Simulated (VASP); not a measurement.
Set up this calculation in VASP 6.6.1, as the native input.

```
Task                   : single point
Functional             : PBE
Potentials or basis    : VASP PAW PBE potentials, release 64 (Ga_d, As)
Cutoff                 : 500 eV
k mesh                 : 8 × 8 × 8
Occupations            : fermi-dirac, width 0.02 eV
Spin                   : no spin polarisation
Dipole correction      : no
Further INCAR settings : ALGO = Normal; EDIFF = 1e-06; NBANDS = 16
```

The structure of GaAs lies in POSCAR:

```
GaAs
1.0
   -0.0109545957      2.8221304990      2.8221304990
    2.8221304990     -0.0109545957      2.8221304990
    2.8221304990      2.8221304990     -0.0109545957
Ga As
1 1
Direct
   -0.0002598000     -0.0002598000     -0.0002598000
    0.2502598000      0.2502598000      0.2502598000
```

This cell differs from its parent crystal: strain along [111] -0.6%.

These files were run (other wordings do the same):

INCAR

```
SYSTEM = GaAs
  ALGO = Normal
  EDIFF = 1E-6
  ENCUT = 500
  GGA = PE
  GGA_COMPAT = .FALSE.
  ISIF = 2
  ISMEAR = -1
  LASPH = .TRUE.
  LCHARG = .FALSE.
  LREAL = .FALSE.
  LWAVE = .FALSE.
  NBANDS = 16
  NELM = 120
  PREC = Accurate
  SIGMA = 0.02
```

KPOINTS

```
k-points
0
G
  8 8 8
  0 0 0
```

Potentials or basis: VASP PAW PBE potentials, release 64 (Ga_d, As).

Command:

```sh
$ cat potpaw_PBE.64/Ga_d/POTCAR potpaw_PBE.64/As/POTCAR > POTCAR
$ mpirun -np 1 vasp_std > vasp.out
```

It gave:

```
Pressure               : 3.4 GPa
Largest force          : 0.005 eV/Å
Band gap on the k mesh : 0.48 eV, direct
```

Caveat: the cell differs from its parent crystal (strain along [111] -0.6%).

It took 69 s on 1 thread of Intel Xeon 8259CL (shared host), peak memory 0.2 GiB.
